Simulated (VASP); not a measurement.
A run of VASP 6.6.1:

The input INCAR:

```
PREC     = Accurate       # precision mode
ENCUT    = 520            # plane-wave cutoff, eV
EDIFF    = 1E-8           # SCF threshold, eV
ISMEAR   = -1             # smearing method
SIGMA    = 0.08           # smearing width, eV
LREAL    = F              # projectors in reciprocal space
LASPH    = T              # aspherical terms in the spheres
NELM     = 150            # most SCF steps
ALGO     = Normal         # electronic algorithm
ISIF     = 2              # what is computed and relaxed
LWAVE    = F              # write WAVECAR
LCHARG   = F              # write CHGCAR
ISPIN    = 2              # spin polarisation
MAGMOM   = 1.5 1.5        # initial moments
LORBIT   = 11             # projections on sites
LMAXMIX  = 4              # l up to which the mixer works
LEFG     = T            
NBANDS   = 24             # bands
```

KPOINTS

```
regular mesh
0
Gamma
  10 10 10
```

File POSCAR:

```
V
1.0
    0.0000000000      2.7334772468      2.7334772468
    2.7334772468      0.0000000000      2.7334772468
    2.7334772468      2.7334772468      0.0000000000
V
2
Direct
    0.0000000000      0.0000000000      0.0000000000
    0.2500000000      0.2500000000      0.2500000000
```

Potentials or basis: VASP PAW LDA potentials, release 64 (V_sv).

Launch:

```bash
$ cat potpaw_LDA.64/V_sv/POTCAR > POTCAR
$ mpirun -np 1 vasp_std > vasp.out
```

Hardware: 1 thread of Intel(R) Xeon(R) 6975P-C (Granite Rapids), with other jobs on the host.

Task: Estimate the wall time of this run.

Result: Run time: 64 s on 1 thread of Intel(R) Xeon(R) 6975P-C (Granite Rapids) (shared host), peak memory 0.19 GiB. Counts: scf iterations 21, k points 47.
